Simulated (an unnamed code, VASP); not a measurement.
## Li2Cd in VASP and in the unnamed code

```
Li Cd
1.0
     0.00000    5.03809    5.03809
     5.03809    0.00000    5.03809
     5.03809    5.03809    0.00000
Li Cd
8 4
Cartesian
  9.0446 9.0446 9.0446
  6.0697 6.0697 9.0446
  6.0697 9.0446 6.0697
  6.5255 6.5255 3.5507
  3.5507 3.5507 3.5507
  9.0446 6.0697 6.0697
  6.5255 3.5507 6.5255
  3.5507 6.5255 6.5255
  6.2976 6.2976 6.2976
  3.7786 3.7786 6.2976
  3.7786 6.2976 3.7786
  6.2976 3.7786 3.7786
```

Alike in both runs: functional PBE; k mesh 8 × 8 × 8; occupations gaussian, width 0.1 eV; no spin polarisation.

The unnamed code relaxed the structure, and its values are those at the end. VASP's run is a single point on that final structure, the one shown.

```csv
,VASP,unnamed code
version,VASP 6.6.1,unnamed code
potentials or method,"VASP PAW PBE potentials, release 64 (Li_sv, Cd)","scalar-relativistic, plane waves, PAW"
plane-wave cutoff (eV),750,420
valence electrons in the cell,72,104
```

```tsv
	VASP	unnamed code	unnamed code less VASP
gap on the k mesh at the Fermi level (eV)	none	none	-
pressure (GPa)	-0.1	0.0	+0.06
rms of the force components (eV/Å)	0.006	0.005	-0.0009
```

A gap of «none» marks a metal or a gap that the smearing closes. With one functional, cell and mesh, what is left measures potentials, basis and numerics. VASP's potentials hold 72 valence electrons a cell and the unnamed code's 104, so a difference there can come from the potentials and not from the codes.

How long it took:

- unnamed code: 70 s of wall time on 1 thread of an Arm Neoverse V1, started by `dft run input.yaml --threads 1 --pin off --max-ram 2560MiB --backend cpu --events-out ev --progress --plain --runs-dir out`.

Each run was timed once on a shared host, so it is rough. The unnamed code's time covers its whole relaxation, of 2 steps. The unnamed code was a development build.
